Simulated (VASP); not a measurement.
# HgTe (F-43m) in VASP: further runs

Runs on HgTe. Level: PBEsol. Tasks: single point, elastic constants.

All numbers are computed with VASP 6.6.1; they aren't measurements. Logs are shortened: lines on timing, memory, paths and dates and some standing lists are left out, and cuts for length are marked.

## (1) The cell of the first run

The structure is cubic, space group F-43m (No. 216). The conventional cell has a = 6.429 Å, b = 6.429 Å, c = 6.429 Å, α = 90.00°, β = 90.00°, γ = 90.00°. Hg (site symmetry -43m) has 4 Te at 2.78 Å within 3.7 Å. Te (site symmetry -43m) has 4 Hg at 2.78 Å within 3.7 Å.

## (2) Single point, PBEsol

Contents of POSCAR:

```
HgTe
1.0
    0.0000000000      3.2145000000      3.2145000000
    3.2145000000      0.0000000000      3.2145000000
    3.2145000000      3.2145000000      0.0000000000
Hg Te
1 1
Direct
    0.0000000000      0.0000000000      0.0000000000
    0.7500000000      0.7500000000      0.7500000000
```

Contents of INCAR.step1:

```
SYSTEM = HgTe
PREC = Accurate ; ENCUT = 520
EDIFF = 1E-6 ; ISMEAR = -1
SIGMA = 0.05 ; LREAL = .FALSE.
LASPH = .TRUE. ; NELM = 100
ALGO = Normal ; ISIF = 2
LWAVE = .FALSE. ; LCHARG = .TRUE.
GGA = PS ; NBANDS = 16
```

Contents of KPOINTS.step1:

```
Automatic mesh
0
G
  6 6 6
  0 0 0
```

Contents of INCAR.step2:

```
SYSTEM = HgTe
PREC = Accurate ; ENCUT = 520
EDIFF = 1E-6 ; ISMEAR = -5
SIGMA = 0.05 ; LREAL = .FALSE.
LASPH = .TRUE. ; NELM = 100
ALGO = Normal ; ISIF = 2
LWAVE = .FALSE. ; LCHARG = .FALSE.
GGA = PS ; LORBIT = 11
NBANDS = 16 ; NEDOS = 2001
ICHARG = 11
```

Contents of KPOINTS.step2:

```
Automatic mesh
0
G
  9 9 9
  0 0 0
```

Potentials or basis: VASP PAW PBE potentials, release 64 (Hg, Te).

Started as:

```sh
$ cat potpaw_PBE.64/Hg/POTCAR potpaw_PBE.64/Te/POTCAR > POTCAR
$ cp INCAR.step1 INCAR
$ cp KPOINTS.step1 KPOINTS
$ mpirun -np 1 vasp_std > vasp.out
$ cp INCAR.step2 INCAR
$ cp KPOINTS.step2 KPOINTS
$ mpirun -np 1 vasp_std > vasp.out
```

OUTCAR:

```text
SYSTEM = HgTe
   PREC = Accurate
   ENCUT = 520
   EDIFF = 1E-6
   ISMEAR = -5
   LREAL = .FALSE.
   LASPH = .TRUE.
   NELM = 100
   ISIF = 2
   GGA = PS
   LORBIT = 11
   ICHARG = 11

 ion  position               nearest neighbor table
   1  0.000  0.000  0.000-   2 2.78   2 2.78   2 2.78   2 2.78
   2  0.750  0.750  0.750-   1 2.78   1 2.78   1 2.78   1 2.78

  LATTYP: Found a face centered cubic cell.
 ALAT       =     6.4290000000

  Lattice vectors:

 A1 = (   0.0000000000,   3.2145000000,   3.2145000000)
 A2 = (   3.2145000000,   0.0000000000,   3.2145000000)
 A3 = (   3.2145000000,   3.2145000000,   0.0000000000)

Analysis of symmetry for initial positions (statically):
=====================================================================
 Subroutine PRICEL returns:
 Original cell was already a primitive cell.

 Routine SETGRP: Setting up the symmetry group for a
 face centered cubic supercell.

 Subroutine GETGRP returns: Found 24 space group operations
 (whereof 24 operations were pure point group operations)
 out of a pool of 48 trial point group operations.

The static configuration has the point symmetry T_d .

Analysis of symmetry for dynamics (positions and initial velocities):
=====================================================================
 Subroutine PRICEL returns:
 Original cell was already a primitive cell.

 Routine SETGRP: Setting up the symmetry group for a
 face centered cubic supercell.

 Subroutine GETGRP returns: Found 24 space group operations
 (whereof 24 operations were pure point group operations)
 out of a pool of 48 trial point group operations.

The dynamic configuration has the point symmetry T_d .

 Subroutine INISYM returns: Found 24 space group operations
 (whereof 24 operations are pure point group operations),
 and found     1 'primitive' translations

----------------------------------------------------------------------------------------

                                     Primitive cell

  volume of cell :      66.4309

  direct lattice vectors                    reciprocal lattice vectors
     0.000000000  3.214500000  3.214500000    -0.155545186  0.155545186  0.155545186
     3.214500000  0.000000000  3.214500000     0.155545186 -0.155545186  0.155545186
     3.214500000  3.214500000  0.000000000     0.155545186  0.155545186 -0.155545186

  length of vectors
     4.545989496  4.545989496  4.545989496     0.269412165  0.269412165  0.269412165

  position of ions in fractional coordinates (direct lattice)
     0.000000000  0.000000000  0.000000000
     0.750000000  0.750000000  0.750000000

  ion indices of the primitive-cell ions
   primitive index   ion index
                 1           1
                 2           2

----------------------------------------------------------------------------------------

 KPOINTS: Automatic mesh

Automatic generation of k-mesh.
 Grid dimensions read from file:
 generate k-points for:    9    9    9

 Generating k-lattice:

  Cartesian coordinates                     Fractional coordinates (reciprocal lattice)
    -0.017282798  0.017282798  0.017282798     0.111111111  0.000000000  0.000000000
     0.017282798 -0.017282798  0.017282798     0.000000000  0.111111111  0.000000000
     0.017282798  0.017282798 -0.017282798     0.000000000  0.000000000  0.111111111

  Length of vectors
     0.029934685  0.029934685  0.029934685

  Shift w.r.t. Gamma in fractional coordinates (k-lattice)
     0.000000000  0.000000000  0.000000000

 TETIRR: Found    115 inequivalent tetrahedra from     4374

 Subroutine IBZKPT returns following result:
 ===========================================

 Found     35 irreducible k-points:

 Following reciprocal coordinates:
            Coordinates               Weight
  0.000000  0.000000  0.000000      1.000000
  0.111111  0.000000  0.000000      8.000000
  0.222222  0.000000  0.000000      8.000000
  0.333333  0.000000  0.000000      8.000000
  0.444444  0.000000  0.000000      8.000000
  0.111111  0.111111  0.000000      6.000000
[... 16 lines left out ...]
 -0.333333  0.333333  0.000000     12.000000
  0.444444  0.444444  0.000000      6.000000
 [... further k-points ...]
   k-points           NKPTS =     35   k-points in BZ     NKDIM =     35   number of bands    NBANDS=     16
   number of dos      NEDOS =   2001   number of ions     NIONS =      2
   total plane-waves  NPLWV =  46656
   dimension x,y,z NGX =    36 NGY =   36 NGZ =   36
   dimension x,y,z NGXF=    72 NGYF=   72 NGZF=   72
   ions per type =               1   1
   NGX,Y,Z   is equivalent  to a cutoff of  13.17, 13.17, 13.17 a.u.
   NGXF,Y,Z  is equivalent  to a cutoff of  26.33, 26.33, 26.33 a.u.
 SYSTEM =  HgTe
   PREC   = accura    normal or accurate (medium, high low for compatibility)
   ISTART =      0    job   : 0-new  1-cont  2-samecut
   ICHARG =     11    charge: 1-file 2-atom 10-const
   ISPIN  =      1    spin polarized calculation?
   LNONCOLLINEAR =      F non collinear calculations
   LSORBIT =      F    spin-orbit coupling
   LASPH  =      T    aspherical Exc in radial PAW
   ENCUT  =  520.0 eV  38.22 Ry    6.18 a.u.   8.45  8.45  8.45*2*pi/ulx,y,z
   NELM   =    100;   NELMIN=  2; NELMDL=  0     # of ELM steps
   EDIFF  = 0.1E-05   stopping-criterion for ELM
   LREAL  =      F    real-space projection
   EDIFFG = 0.1E-04   stopping-criterion for IOM
   NSW    =      0    number of steps for IOM
   IBRION =     -1    ionic relax: 0-MD 1-quasi-New 2-CG
   NFREE  =      0    steps in history (QN), initial steepest desc. (CG)
   ISIF   =      2    stress and relaxation
   ISYM   =      2    0-nonsym 1-usesym 2-fastsym
   POTIM  = 0.5000    time-step for ionic-motion
   TEBEG  =    0.0;   TEEND  =   0.0 temperature during run
   PSTRESS=    0.0 pullay stress
   NELECT =      18.0000    total number of electrons
   NUPDOWN=      -1.0000    fix difference up-down
   EMIN   =  10.00;   EMAX   =-10.00  energy-range for DOS
   EFERMI =   0.00;   METHOD = LEGACY
   ISMEAR =    -5;   SIGMA  =   0.05  broadening in eV -4-tet -1-fermi 0-gaus
   EFERMI_NEDOS =   21; number of points for ismear=-14 and -15
   IALGO  =     38    algorithm
   IMIX   =      4    mixing-type and parameters
     AMIX     =   0.40;   BMIX     =  1.00
     AMIX_MAG =   1.60;   BMIX_MAG =  1.00
  volume/ion in A,a.u.               =      33.22       224.15
  Fermi-wavevector in a.u.,A,eV,Ry     =   1.059357  2.001894 15.268958  1.122237
  Thomas-Fermi vector in A             =   2.194699
   LORBIT       =     11    0 simple, 1 ext, 2 COOP (PROOUT), +10 PAW based schemes
   GGA     = PS    functional components
   LHFCALC =     F    Hartree Fock is set to
   AEXX    =    0.0000 exact exchange contribution
   IVDW    =     0    specifies the selected vdW correction
   LEPSILON=     F    determine dielectric tensor
   LRPA    =     F    only Hartree local field effects (RPA)
 non-spin polarized calculation
 Fermi weights with tetrahedron method with Bloechl corrections
  energy-cutoff  :      520.00
  volume of cell :       66.43
 maximum number of plane-waves:      1820
 NGX is ok and might be reduce to    36

 number of electron      18.0000000 magnetization

 Free energy of the ion-electron system (eV)
  ---------------------------------------------------
  ext. energy  EPLUGINS =         0.00000000
  ---------------------------------------------------
  free energy    TOTEN  =        -4.36032737 eV

  energy without entropy =       -4.36032737  energy(sigma->0) =       -4.36032737

 E-fermi :   3.1327     XC(G=0):  -9.0095

 val. band max:        3.1326652709   @ k =   0.0000   0.0000   0.0000
 cond. band min:       3.1326652936   @ k =   0.0000   0.0000   0.0000
 fundamental gap:      0.0000000228
 Fermi energy:         3.1326771361

 k-point     1 :       0.0000    0.0000    0.0000
  band No.  band energies     occupation
      1      -9.0101      2.00000
      2      -4.3172      2.00000
      3      -4.3172      2.00000
      4      -4.3172      2.00000
      5      -3.7599      2.00000
      6      -3.7599      2.00000
[... 8 lines left out ...]
     15      12.6921      0.00000
     16      12.6949      0.00000

 k-point     2 :       0.1111    0.0000    0.0000
  band No.  band energies     occupation
      1      -8.9460      2.00000
      2      -4.2993      2.00000
      3      -4.2993      2.00000
      4      -4.2967      2.00000
      5      -3.7619      2.00000
      6      -3.7619      2.00000
[... 8 lines left out ...]
     15      11.8878      0.00000
     16      11.8878      0.00000

 k-point     3 :       0.2222    0.0000    0.0000
  band No.  band energies     occupation
      1      -8.7770      2.00000
      2      -4.2564      2.00000
      3      -4.2564      2.00000
      4      -4.2060      2.00000
      5      -3.7627      2.00000
      6      -3.7627      2.00000
[... 8 lines left out ...]
     15      11.5446      0.00000
     16      11.5446      0.00000

 k-point     4 :       0.3333    0.0000    0.0000
  band No.  band energies     occupation
      1      -8.5722      2.00000
      2      -4.2140      2.00000
      3      -4.2140      2.00000
      4      -3.9733      2.00000
      5      -3.7538      2.00000
      6      -3.7538      2.00000
[... 8 lines left out ...]
     15      11.9556      0.00000
     16      11.9556      0.00000
[... 324 lines left out ...]
 k-point    22 :      -0.4444    0.3333    0.0000
  band No.  band energies     occupation
      1      -8.2332      2.00000
      2      -4.1291      2.00000
      3      -4.0207      2.00000
      4      -3.9076      2.00000
      5      -3.7245      2.00000
      6      -3.2882      2.00000
[... 8 lines left out ...]
     15      13.1105      0.00000
     16      14.7449      0.00000

 k-point    23 :      -0.3333    0.3333    0.0000
  band No.  band energies     occupation
      1      -8.2555      2.00000
      2      -4.1332      2.00000
      3      -4.0611      2.00000
      4      -3.8259      2.00000
      5      -3.7524      2.00000
      6      -3.3186      2.00000
[... 8 lines left out ...]
     15      12.1359      0.00000
     16      14.8470      0.00000

 k-point    24 :       0.4444    0.4444    0.0000
  band No.  band energies     occupation
      1      -8.2272      2.00000
      2      -4.1510      2.00000
      3      -3.9727      2.00000
      4      -3.9727      2.00000
      5      -3.6962      2.00000
      6      -3.4117      2.00000
[... 8 lines left out ...]
     15      13.3861      0.00000
     16      14.9072      0.00000

 [... further k-points ...]

------------------------ aborting loop because EDIFF is reached ----------------------------------------

  FORCE on cell =-STRESS in cart. coord.  units (eV):
  Direction    XX          YY          ZZ          XY          YZ          ZX
  --------------------------------------------------------------------------------------
  -------------------------------------------------------------------------------------
  Total        0.7505770      0.7505770      0.7505770      0.0000000      0.0000000     -0.0000000
  in kB       18.1023737     18.1023737     18.1023737      0.0000000      0.0000000     -0.0000000
  external PRESSURE =      18.1023737 kB  Pullay stress =       0.0000000 kB

 VOLUME and BASIS-vectors are now :
 -----------------------------------------------------------------------------
  energy-cutoff  :      520.00
  volume of cell :       66.43
      direct lattice vectors                 reciprocal lattice vectors
     0.000000000  3.214500000  3.214500000    -0.155545186  0.155545186  0.155545186
     3.214500000  0.000000000  3.214500000     0.155545186 -0.155545186  0.155545186
     3.214500000  3.214500000  0.000000000     0.155545186  0.155545186 -0.155545186

 POSITION                                       TOTAL-FORCE (eV/Angst)
 -----------------------------------------------------------------------------------
      0.00000      0.00000      0.00000        -0.000000     -0.000000     -0.000000
      4.82175      4.82175      4.82175         0.000000      0.000000      0.000000
 -----------------------------------------------------------------------------------
    total drift:                                0.000000      0.000000      0.000000

  FREE ENERGIE OF THE ION-ELECTRON SYSTEM (eV)
  ---------------------------------------------------
  free  energy   TOTEN  =        -4.3603273727 eV

  energy  without entropy=       -4.3603273727  energy(sigma->0) =       -4.36032737

 total charge

# of ion       s       p       d       tot
------------------------------------------
    1        0.754   0.437   9.350  10.541
    2        1.369   1.972   0.035   3.377
--------------------------------------------------
tot          2.123   2.410   9.385  13.918
```

Run time: 62 s. Hardware: 1 thread of Intel Xeon 8259CL, shared host; peak memory 0.21 GiB.

What came out:

- Valence electrons inside the program's atomic spheres: Hg 10.54; Te 3.38

Caveat: the PAW data sets were made with another functional, which shifts forces and pressure a little; spin-orbit coupling is left out, which moves the levels of the heavy elements.

## (3) Elastic constants, PBEsol

Contents of INCAR:

```
PREC     = Accurate       # precision mode
ENCUT    = 600            # plane-wave cutoff, eV
EDIFF    = 1E-8           # SCF threshold, eV
ISMEAR   = -1             # smearing method
SIGMA    = 0.05           # smearing width, eV
LREAL    = False          # projectors in reciprocal space
LASPH    = True           # aspherical terms in the spheres
NELM     = 100            # most SCF steps
ALGO     = Normal         # electronic algorithm
ISIF     = 3              # what is computed and relaxed
LWAVE    = False          # write WAVECAR
LCHARG   = False          # write CHGCAR
GGA      = PS             # functional
IBRION   = 6              # ionic algorithm
NFREE    = 2            
POTIM    = 0.015          # step
NSW      = 1              # ionic steps
```

Contents of KPOINTS:

```
regular mesh
0
Gamma
  6 6 6
```

POSCAR is that of step 2.

Potentials or basis: VASP PAW PBE potentials, release 64 (Hg, Te).

Started as:

```sh
$ cat potpaw_PBE.64/Hg/POTCAR potpaw_PBE.64/Te/POTCAR > POTCAR
$ mpirun -np 1 vasp_std > vasp.out
```

OUTCAR:

```text
PREC = Accurate
   ENCUT = 600
   EDIFF = 1E-8
   ISMEAR = -1
   LREAL = False
   LASPH = True
   NELM = 100
   ISIF = 3
   GGA = PS
   IBRION = 6
   NFREE = 2
   POTIM = 0.015
   NSW = 1

 ion  position               nearest neighbor table
   1  0.000  0.000  0.000-   2 2.78   2 2.78   2 2.78   2 2.78
   2  0.750  0.750  0.750-   1 2.78   1 2.78   1 2.78   1 2.78
[... 823 lines left out ...]
             X         Y         Z           dx          dy          dz
      0.000000  0.000000  0.000000    -0.623544    0.000000   -0.000000
      4.821750  4.821750  4.821750     0.781788    0.000000   -0.000000
[... 21 lines left out ...]
   6 f/i=    0.000029 THz     0.000183 2PiTHz    0.000973 cm-1     0.000121 meV
             X         Y         Z           dx          dy          dz
      0.000000  0.000000  0.000000    -0.156067    0.761159    0.086442
      4.821750  4.821750  4.821750    -0.124477    0.607091    0.068945

--------------------------------------------------------------------------------------------------------

 ELASTIC MODULI CONTR FROM IONIC RELAXATION (kBar)
 Direction    XX          YY          ZZ          XY          YZ          ZX
 --------------------------------------------------------------------------------
 XX          -0.0000     -0.0000      0.0000     -0.0000      0.0000     -0.0000
 YY          -0.0000     -0.0000     -0.0000     -0.0000     -0.0000     -0.0000
 ZZ           0.0000     -0.0000     -0.0000      0.0000     -0.0000     -0.0000
 XY          -0.0000     -0.0000      0.0000   -237.8569      0.0000      0.0000
 YZ           0.0000     -0.0000     -0.0000      0.0000   -237.8569      0.0000
 ZX          -0.0000     -0.0000     -0.0000      0.0000      0.0000   -237.8569
 --------------------------------------------------------------------------------

 TOTAL ELASTIC MODULI (kBar)
 Direction    XX          YY          ZZ          XY          YZ          ZX
 --------------------------------------------------------------------------------
 XX         591.0227    454.0141    454.0141     -0.0000      0.0000     -0.0000
 YY         454.0141    591.0227    454.0141      0.0000      0.0000     -0.0000
 ZZ         454.0141    454.0141    591.0227      0.0000      0.0000     -0.0000
 XY          -0.0000      0.0000      0.0000    193.6965      0.0000     -0.0000
 YZ           0.0000      0.0000      0.0000      0.0000    193.6965     -0.0000
 ZX          -0.0000     -0.0000     -0.0000     -0.0000     -0.0000    193.6965
 --------------------------------------------------------------------------------
```

It took 17 min on 1 thread of Intel Xeon 8259CL, shared host; peak memory 0.3 GiB.

Results:

* Elastic constants C11, C12, C44: 61, 47, 19 GPa
* Voigt bulk modulus: 52 GPa
* Highest phonon frequency at Γ, LO-TO splitting left out: 120 cm⁻¹

Phonon frequencies in cm⁻¹ (negative: imaginary):
| q point | frequencies |
| --- | --- |
| (0.000, 0.000, 0.000) | 0 0 0 120 120 120 |

Elastic tensor in Voigt notation (GPa, in the Cartesian axes of the cell as first typed):
```
61 47 47  0  0  0
47 61 47  0  0  0
47 47 61  0  0  0
 0  0  0 19  0  0
 0  0  0  0 19  0
 0  0  0  0  0 19
```

Clamped-ion elastic tensor (GPa):
```
61 47 47  0  0  0
47 61 47  0  0  0
47 47 61  0  0  0
 0  0  0 43  0  0
 0  0  0  0 43  0
 0  0  0  0  0 43
```

On the elastic constants: the cell is under a pressure of 2.0 GPa, the mean of the first three numbers on the first "in kB" line of OUTCAR. That line isn't among those quoted here. By convention, VASP's IBRION = 6 tables give the curvature of the energy in logarithmic strain, while the moduli and stability follow from the slopes of stress against strain. In a stressed cell the two differ by the pressure in the nine constants of the upper-left block (C11, C12, …, C33). So 2.0 GPa was added to those nine, and the others, such as C44, are unchanged. That makes C11 61 GPa in place of 59, and the Voigt bulk modulus 52 GPa in place of 50. The table in the OUTCAR excerpt is as VASP printed it.

Caveat: the cell is under stress, which shifts elastic constants; the PAW data sets were made with another functional, which shifts forces and pressure a little; spin-orbit coupling is left out, which moves the levels of the heavy elements.
